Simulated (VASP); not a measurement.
# Li4Si (Cmmm) in VASP: relaxation of cell and atoms with PBE

Aim: the relaxation of cell and atoms of Li4Si with PBE.

Everything below comes from runs of VASP 6.6.1. Logs are shortened: lines on timing, memory, paths and dates and some standing lists are left out, and cuts for length are marked.

### Step 1. The cell of the first run

Symmetry: Cmmm, No. 65, orthorhombic system. Conventional cell: a = 4.938 Å, b = 5.671 Å, c = 5.059 Å, α = 90.00°, β = 90.00°, γ = 90.00°. Within 2.3 Å of Li (site symmetry m) lie 1 Si at 1.72 Å and 1 Li at 2.20 Å. Si (site symmetry mmm) has 4 Li at 1.72 Å within 2.3 Å.

The cell was generated, and may not be a known phase.

### Step 2. Relaxation of cell and atoms, PBE

Contents of INCAR:

```
PREC     = Accurate       # precision mode
ENCUT    = 750            # plane-wave cutoff, eV
EDIFF    = 1E-7           # SCF threshold, eV
ISMEAR   = 0              # smearing method
SIGMA    = 0.2            # smearing width, eV
LREAL    = False          # projectors in reciprocal space
LASPH    = True           # aspherical terms in the spheres
NELM     = 120            # most SCF steps
ALGO     = Normal         # electronic algorithm
ISIF     = 3              # what is computed and relaxed
LWAVE    = False          # write WAVECAR
LCHARG   = False          # write CHGCAR
GGA      = PE             # functional
IBRION   = 2              # ionic algorithm
NSW      = 36             # ionic steps
EDIFFG   = -0.08          # ionic threshold
GGA_COMPAT= False        
NELMIN   = 4
```

Contents of KPOINTS:

```
regular mesh
0
Gamma
  4 4 3
```

Contents of POSCAR:

```
Li4Si
1.0
    2.4687624300     -2.8356122500      0.0000000000
    2.4687624300      2.8356122500      0.0000000000
    0.0000000000      0.0000000000      5.0587951900
Li Si
4 1
Direct
    0.1941429400      0.8058570600      0.7382798400
    0.8058570600      0.1941429400      0.7382798400
    0.8058570600      0.1941429400      0.2617201600
    0.1941429400      0.8058570600      0.2617201600
    0.0000000000      0.0000000000      0.0000000000
```

Potentials or basis: VASP PAW PBE potentials, release 64 (Li_sv, Si).

Started as:

```console
cat potpaw_PBE.64/Li_sv/POTCAR potpaw_PBE.64/Si/POTCAR > POTCAR
mpirun -np 1 vasp_std > vasp.out
```

OUTCAR:

```text
PREC = Accurate
   ENCUT = 750
   EDIFF = 1E-7
   ISMEAR = 0
   LREAL = False
   LASPH = True
   NELM = 120
   ISIF = 3
   GGA = PE
   IBRION = 2
   NSW = 36
   EDIFFG = -0.08
   NELMIN = 4

 ion  position               nearest neighbor table
   1  0.194  0.806  0.738-   5 1.72   2 2.20   4 2.41   2 2.55   2 2.55
   2  0.806  0.194  0.738-   5 1.72   1 2.20   3 2.41   1 2.55   1 2.55
   3  0.806  0.194  0.262-   5 1.72   4 2.20   2 2.41   4 2.55   4 2.55
   4  0.194  0.806  0.262-   5 1.72   3 2.20   1 2.41   3 2.55   3 2.55
   5  0.000  0.000  0.000-   1 1.72   2 1.72   3 1.72   4 1.72

  LATTYP: Found a base centered orthorhombic cell.
 ALAT       =     4.9375248600
 B/A-ratio  =     1.1485966473
 C/A-ratio  =     1.0245609558

  Lattice vectors:

 A1 = (   2.4687624300,  -2.8356122500,   0.0000000000)
 A2 = (   2.4687624300,   2.8356122500,   0.0000000000)
 A3 = (   0.0000000000,   0.0000000000,   5.0587951900)

Analysis of symmetry for initial positions (statically):
=====================================================================
 Subroutine PRICEL returns:
 Original cell was already a primitive cell.

 Routine SETGRP: Setting up the symmetry group for a
 base centered orthorhombic supercell.

 Subroutine GETGRP returns: Found  8 space group operations
 (whereof  8 operations were pure point group operations)
 out of a pool of  8 trial point group operations.

The static configuration has the point symmetry D_2h.

Analysis of symmetry for dynamics (positions and initial velocities):
=====================================================================
 Subroutine PRICEL returns:
 Original cell was already a primitive cell.

 Routine SETGRP: Setting up the symmetry group for a
 base centered orthorhombic supercell.

 Subroutine GETGRP returns: Found  8 space group operations
 (whereof  8 operations were pure point group operations)
 out of a pool of  8 trial point group operations.

The dynamic configuration has the point symmetry D_2h.

 Subroutine INISYM returns: Found  8 space group operations
 (whereof  8 operations are pure point group operations),
 and found     1 'primitive' translations

----------------------------------------------------------------------------------------

                                     Primitive cell

  volume of cell :      70.8277

  direct lattice vectors                    reciprocal lattice vectors
     2.468762430 -2.835612250  0.000000000     0.202530626 -0.176328763  0.000000000
     2.468762430  2.835612250  0.000000000     0.202530626  0.176328763  0.000000000
     0.000000000  0.000000000  5.058795190     0.000000000  0.000000000  0.197675526

  length of vectors
     3.759718709  3.759718709  5.058795190     0.268533959  0.268533959  0.197675526

  position of ions in fractional coordinates (direct lattice)
     0.194142940  0.805857060  0.738279840
     0.805857060  0.194142940  0.738279840
     0.805857060  0.194142940  0.261720160
     0.194142940  0.805857060  0.261720160
     0.000000000  0.000000000  0.000000000

  ion indices of the primitive-cell ions
   primitive index   ion index
                 1           1
                 2           2
                 3           3
                 4           4
                 5           5

----------------------------------------------------------------------------------------

 KPOINTS: regular mesh

Automatic generation of k-mesh.
 Grid dimensions read from file:
 generate k-points for:    4    4    3

 Generating k-lattice:

  Cartesian coordinates                     Fractional coordinates (reciprocal lattice)
     0.050632656 -0.044082191  0.000000000     0.250000000  0.000000000  0.000000000
     0.050632656  0.044082191  0.000000000     0.000000000  0.250000000  0.000000000
     0.000000000  0.000000000  0.065891842     0.000000000  0.000000000  0.333333333

  Length of vectors
     0.067133490  0.067133490  0.065891842

  Shift w.r.t. Gamma in fractional coordinates (k-lattice)
     0.000000000  0.000000000  0.000000000

 Subroutine IBZKPT returns following result:
 ===========================================

 Found     14 irreducible k-points:

 Following reciprocal coordinates:
            Coordinates               Weight
  0.000000  0.000000  0.000000      1.000000
  0.250000  0.000000  0.000000      4.000000
  0.500000  0.000000  0.000000      2.000000
  0.250000  0.250000  0.000000      2.000000
  0.500000  0.250000  0.000000      4.000000
 -0.250000  0.250000  0.000000      2.000000
  0.500000  0.500000  0.000000      1.000000
  0.000000  0.000000  0.333333      2.000000
  0.250000  0.000000  0.333333      8.000000
  0.500000  0.000000  0.333333      4.000000
  0.250000  0.250000  0.333333      4.000000
  0.500000  0.250000  0.333333      8.000000
 -0.250000  0.250000  0.333333      4.000000
  0.500000  0.500000  0.333333      2.000000
   k-points           NKPTS =     14   k-points in BZ     NKDIM =     14   number of bands    NBANDS=     12
   number of dos      NEDOS =    301   number of ions     NIONS =      5
   total plane-waves  NPLWV =  62208
   dimension x,y,z NGX =    36 NGY =   36 NGZ =   48
   dimension x,y,z NGXF=    72 NGYF=   72 NGZF=   96
   ions per type =               4   1
   NGX,Y,Z   is equivalent  to a cutoff of  15.92, 15.92, 15.77 a.u.
   NGXF,Y,Z  is equivalent  to a cutoff of  31.84, 31.84, 31.55 a.u.
 SYSTEM =  unknown system
   PREC   = accura    normal or accurate (medium, high low for compatibility)
   ISTART =      0    job   : 0-new  1-cont  2-samecut
   ICHARG =      2    charge: 1-file 2-atom 10-const
   ISPIN  =      1    spin polarized calculation?
   LNONCOLLINEAR =      F non collinear calculations
   LSORBIT =      F    spin-orbit coupling
   LASPH  =      T    aspherical Exc in radial PAW
   ENCUT  =  750.0 eV  55.12 Ry    7.42 a.u.   8.40  8.40 11.30*2*pi/ulx,y,z
   NELM   =    120;   NELMIN=  4; NELMDL= -5     # of ELM steps
   EDIFF  = 0.1E-06   stopping-criterion for ELM
   LREAL  =      F    real-space projection
   EDIFFG = -.8E-01   stopping-criterion for IOM
   NSW    =     36    number of steps for IOM
   IBRION =      2    ionic relax: 0-MD 1-quasi-New 2-CG
   NFREE  =      1    steps in history (QN), initial steepest desc. (CG)
   ISIF   =      3    stress and relaxation
   ISYM   =      2    0-nonsym 1-usesym 2-fastsym
   POTIM  = 0.5000    time-step for ionic-motion
   TEBEG  =    0.0;   TEEND  =   0.0 temperature during run
   PSTRESS=    0.0 pullay stress
   NELECT =      16.0000    total number of electrons
   NUPDOWN=      -1.0000    fix difference up-down
   EMIN   =  10.00;   EMAX   =-10.00  energy-range for DOS
   EFERMI =   0.00;   METHOD = LEGACY
   ISMEAR =     0;   SIGMA  =   0.20  broadening in eV -4-tet -1-fermi 0-gaus
   EFERMI_NEDOS =   21; number of points for ismear=-14 and -15
   IALGO  =     38    algorithm
   IMIX   =      4    mixing-type and parameters
     AMIX     =   0.40;   BMIX     =  1.00
     AMIX_MAG =   1.60;   BMIX_MAG =  1.00
  volume/ion in A,a.u.               =      14.17        95.59
  Fermi-wavevector in a.u.,A,eV,Ry     =   0.997043  1.884137 13.525471  0.994094
  Thomas-Fermi vector in A             =   2.129172
   LORBIT       =      0    0 simple, 1 ext, 2 COOP (PROOUT), +10 PAW based schemes
   GGA     = PE    functional components
   LHFCALC =     F    Hartree Fock is set to
   AEXX    =    0.0000 exact exchange contribution
   IVDW    =     0    specifies the selected vdW correction
   LEPSILON=     F    determine dielectric tensor
   LRPA    =     F    only Hartree local field effects (RPA)
 conjugate gradient relaxation of ions
 non-spin polarized calculation
 Gauss-broadening in eV      SIGMA  =   0.20
  energy-cutoff  :      750.00
  volume of cell :       70.83
 maximum number of plane-waves:      3316
 NGX is ok and might be reduce to    36

--------------------------------------- Ionic step        1  -------------------------------------------

 number of electron      15.9999995 magnetization

 Free energy of the ion-electron system (eV)
  ---------------------------------------------------
  ext. energy  EPLUGINS =         0.00000000
  ---------------------------------------------------
  free energy    TOTEN  =        -3.08343474 eV

  energy without entropy =       -3.04314375  energy(sigma->0) =       -3.06328925

------------------------ aborting loop because EDIFF is reached ----------------------------------------

  FORCE on cell =-STRESS in cart. coord.  units (eV):
  Direction    XX          YY          ZZ          XY          YZ          ZX
  --------------------------------------------------------------------------------------
  -------------------------------------------------------------------------------------
  Total       -1.3544442     23.9116404     33.9404609     -0.0000000      0.0000000      0.0000000
  in kB      -30.6385685    540.8996708    767.7592923     -0.0000000      0.0000000      0.0000000
  external PRESSURE =     426.0067982 kB  Pullay stress =       0.0000000 kB
[... 98 lines left out ...]
  FREE ENERGIE OF THE ION-ELECTRON SYSTEM (eV)
  ---------------------------------------------------
  free  energy   TOTEN  =       -11.1902753595 eV

  energy  without entropy=      -11.1266498823  energy(sigma->0) =      -11.15846262

 E-fermi :   2.4008     XC(G=0):  -8.1441

 val. band max:        2.2990545162   @ k =  -0.2500   0.2500   0.0000
 cond. band min:       2.4975730096   @ k =   0.5000   0.0000   0.3333
 fundamental gap:      0.1985184934
 Fermi energy:         2.4008239677

 k-point     1 :       0.0000    0.0000    0.0000
  band No.  band energies     occupation
      1     -43.9613      2.00000
      2     -43.9174      2.00000
      3     -43.8666      2.00000
      4     -43.8293      2.00000
      5      -5.1324      2.00000
      6       0.9492      2.00000
      7       1.8102      1.99997
      8       3.1043      0.00000
      9       3.2250      0.00000
     10       4.0140      0.00000
     11       5.6960      0.00000
     12       6.8429      0.00000
[... 181 lines left out ...]
 k-point    14 :       0.5000    0.5000    0.3333
  band No.  band energies     occupation
      1     -43.9135      2.00000
      2     -43.8993      2.00000
      3     -43.8880      2.00000
      4     -43.8739      2.00000
      5      -4.2775      2.00000
      6      -0.5214      2.00000
      7       0.7116      2.00000
      8       2.0360      1.99011
      9       2.1743      1.89083
     10       5.6069      0.00000
     11       5.9404      0.00000
     12       5.9782      0.00000

[... ionic steps 4 to 29 ...]

--------------------------------------- Ionic step       30  -------------------------------------------

 number of electron      15.9999999 magnetization

------------------------ aborting loop because EDIFF is reached ----------------------------------------
[... 73 lines left out ...]
--------------------------------------- Ionic step       32  -------------------------------------------

 number of electron      15.9999989 magnetization

 Free energy of the ion-electron system (eV)
  ---------------------------------------------------
  ext. energy  EPLUGINS =         0.00000000
  ---------------------------------------------------
  free energy    TOTEN  =       -13.09885740 eV

  energy without entropy =      -13.08667608  energy(sigma->0) =      -13.09276674

 E-fermi :   1.7554     XC(G=0):  -7.7016

 val. band max:        1.5671061532   @ k =   0.2500   0.0000   0.3333
 cond. band min:       2.1189403112   @ k =   0.5000   0.0000   0.3333
 fundamental gap:      0.5518341580
 Fermi energy:         1.7553865564

 k-point     1 :       0.0000    0.0000    0.0000
  band No.  band energies     occupation
      1     -44.5422      2.00000
      2     -44.4957      2.00000
      3     -44.4575      2.00000
      4     -44.4168      2.00000
      5      -5.5452      2.00000
      6       0.6081      2.00000
      7       0.8930      2.00000
      8       2.6179      0.00000
      9       2.6249      0.00000
     10       4.3656      0.00000
     11       4.4719      0.00000
     12       5.9335      0.00000
[... 225 lines left out ...]
  FREE ENERGIE OF THE ION-ELECTRON SYSTEM (eV)
  ---------------------------------------------------
  free  energy   TOTEN  =       -13.0988573992 eV

  energy  without entropy=      -13.0866760806  energy(sigma->0) =      -13.09276674

 reached required accuracy - stopping structural energy minimisation
```

It took 7.8 min on 1 thread of Intel Xeon (Emerald Rapids), shared host; peak memory 0.24 GiB.

What came out:

```
Free energy                           : -13.0989 eV
Relaxed volume                        : 18.05 Å³/atom
Relaxed cell                          : a = 4.272 Å, b = 4.272 Å, c = 5.682 Å, α = 90.00°, β = 90.00°, γ = 119.49°
Space group after relaxing (to 0.1 Å) : P6/mmm (No. 191)
Energy gained by relaxing             : 2003.1 meV/atom
Ionic steps                           : 32
Pressure after relaxing               : 0.2 GPa
Largest force after relaxing          : 0.013 eV/Å
Band gap on the k mesh                : zero (bands 8 and 9 overlap by 1.27 eV)
```

Forces in eV/Å, atoms in the order of the input:
```
Li   0.000 -0.012  0.006
Li   0.000  0.012  0.006
Li   0.000  0.012 -0.006
Li   0.000 -0.012 -0.006
Si   0.000  0.000  0.000
```

Stress tensor (GPa, compression positive):
```
0.12 0.00 0.00
0.00 0.20 0.00
0.00 0.00 0.40
```

The path:
```tsv
step	energy change (eV)	largest force (eV/Å)	pressure (GPa)	volume (Å³)
1	0.0000	8.5372	42.60	70.83
2	-7.6476	0.9572	-2.33	114.20
3	-8.1068	0.7118	1.30	98.61
4	-8.1078	0.7171	0.78	100.02
5	-8.1089	0.7132	1.01	99.39
6	-8.3311	0.6081	0.36	101.38
7	-8.6709	0.3698	-0.98	106.65
8	-8.6826	0.3252	-1.16	107.54
9	-8.7410	0.3045	-0.76	104.25
10	-8.8227	0.1941	0.82	94.77
11	-8.8700	0.1119	0.64	93.88
12	-8.9554	0.3019	0.26	91.11
13	-8.9112	0.8573	0.57	85.07
14	-8.9648	0.5536	0.14	88.82
15	-9.0119	0.5853	0.20	88.21
16	-9.1492	0.6204	0.42	86.19
17	-9.4100	0.8255	1.34	81.35
18	-8.5642	1.6297	12.07	69.12
19	-9.3699	1.0238	2.10	79.34
20	-9.3778	1.0880	3.17	77.42
21	-9.5381	0.8969	2.97	78.32
22	-9.5389	0.6375	3.10	78.94
23	-9.5615	0.7715	2.98	78.67
24	-9.6790	0.6091	1.80	80.98
25	-9.8422	0.3537	-0.84	88.14
26	-9.8457	0.3498	-1.14	89.24
27	-9.8986	0.2982	-0.60	88.38
28	-9.9622	0.1964	0.80	86.39
29	-9.9668	0.1556	1.42	85.60
30	-10.0037	0.0176	1.09	87.45
31	-10.0064	0.0551	1.00	88.06
32	-10.0154	0.0132	0.24	90.25
```

Final structure:
```
CELL_PARAMETERS angstrom
2.15247 -3.68979 0.00000
2.15247 3.68979 0.00000
0.00000 0.00000 5.68162
ATOMIC_POSITIONS crystal
Li 0.33219 0.66781 0.79302
Li 0.66781 0.33219 0.79302
Li 0.66781 0.33219 0.20698
Li 0.33219 0.66781 0.20698
Si 0.00000 0.00000 0.00000
```

Caveat: the k points lie up to 0.42 Å⁻¹ apart in the final cell, too coarse for converged energies and pressures of a metal; the volume moved by over 15 % at a fixed basis, so the end points are rough.

The gap in the log of VASP goes by the Fermi energy; the results here count the filled bands.